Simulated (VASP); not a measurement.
# Sb5Se: relaxation of cell and atoms with PBE

Sb5Se:

```
Sb Se
1.0
     6.42483    0.00000    0.00000
    -3.21241    5.56406    0.00000
     0.00000    0.00000    5.36631
Sb Se
5 1
Direct
  0.33333 0.66667 0.00000
  0.66667 0.33333 0.00000
  0.50000 0.00000 0.50000
  0.50000 0.50000 0.50000
  0.00000 0.50000 0.50000
  0.00000 0.00000 0.00000
```

The cell was generated, and may not be a known phase.

```json
{
  "Program": "VASP 6.6.1",
  "Task": "relaxation of cell and atoms",
  "Functional": "PBE",
  "Potentials or basis": "VASP PAW PBE potentials, release 64 (Sb, Se)",
  "Cutoff": "600 eV",
  "k mesh": "6 × 6 × 8",
  "Occupations": "gaussian, width 0.1 eV",
  "Spin": "no spin polarisation",
  "Dipole correction": "no",
  "Further INCAR settings": "ALGO = Fast; EDIFF = 1e-07; IBRION = 2; EDIFFG = -0.01; NSW = 100; ISIF = 3"
}
```

- Relaxed volume: 29.25 Å³/atom
- Relaxed cell: a = 6.003 Å, b = 6.003 Å, c = 5.624 Å, α = 90.00°, β = 90.00°, γ = 120.00°
- Space group after relaxing (to 0.1 Å): P6/mmm (No. 191)
- Energy gained by relaxing: 68.4 meV/atom
- Ionic steps: 10
- Pressure after relaxing: 0.0 GPa
- Band gap on the k mesh: zero (an odd number of electrons rules out a gap without spin polarisation)

Stress tensor (GPa, compression positive):
```
-0.04  0.00  0.00
 0.00 -0.04  0.00
 0.00  0.00  0.03
```

The path:
| step | energy change (eV) | largest force (eV/Å) | pressure (GPa) | volume (Å³) |
| --- | --- | --- | --- | --- |
| 1 | 0.0000 | 0.0000 | -3.39 | 191.84 |
| 2 | -0.2740 | 0.0000 | 0.80 | 173.59 |
| 3 | -0.2743 | 0.0000 | 0.95 | 173.13 |
| 4 | -0.3747 | 0.0000 | 0.89 | 172.68 |
| 5 | -0.3741 | 0.0000 | 1.35 | 171.64 |
| 6 | -0.4002 | 0.0000 | 1.01 | 172.22 |
| 7 | -0.4065 | 0.0000 | -0.60 | 177.47 |
| 8 | -0.4102 | 0.0000 | 0.00 | 175.45 |
| 9 | -0.4102 | 0.0000 | -0.02 | 175.51 |
| 10 | -0.4104 | 0.0000 | -0.02 | 175.52 |

Final structure:
```
CELL_PARAMETERS angstrom
6.00328 0.00000 0.00000
-3.00164 5.19899 0.00000
0.00000 0.00000 5.62357
ATOMIC_POSITIONS crystal
Sb 0.33333 0.66667 0.00000
Sb 0.66667 0.33333 0.00000
Sb 0.50000 0.00000 0.50000
Sb 0.50000 0.50000 0.50000
Sb 0.00000 0.50000 0.50000
Se 0.00000 0.00000 0.00000
```

Levels at points of the mesh, in eV from the Fermi level:
| k point | band 12 | band 13 | band 14 | band 15 | band 16 | band 17 | band 18 | band 19 |
| --- | --- | --- | --- | --- | --- | --- | --- | --- |
| (0.00, 0.00, 0.00) | -1.89 | -1.45 | -1.45 | -1.38 | -0.70 | -0.44 | -0.44 | 2.79 |
| (0.50, 0.00, 0.00) | -1.11 | -0.97 | -0.80 | -0.63 | -0.49 | -0.28 | 0.31 | 1.10 |
| (0.00, 0.00, 0.50) | -2.72 | -2.72 | -1.42 | -1.00 | -0.38 | 1.69 | 2.71 | 2.71 |
| (0.50, 0.00, 0.50) | -0.96 | -0.52 | -0.49 | -0.19 | 0.01 | 0.52 | 0.54 | 1.06 |

Wall time 39 min on 1 thread of Oxide Virtual Turin-like Processor (shared host), peak memory 0.45 GiB.

Caveat: spin-orbit coupling is left out, which moves the levels of the heavy elements; an odd number of electrons without spin polarisation forces a metal; a magnetic or distorted state may lie lower.
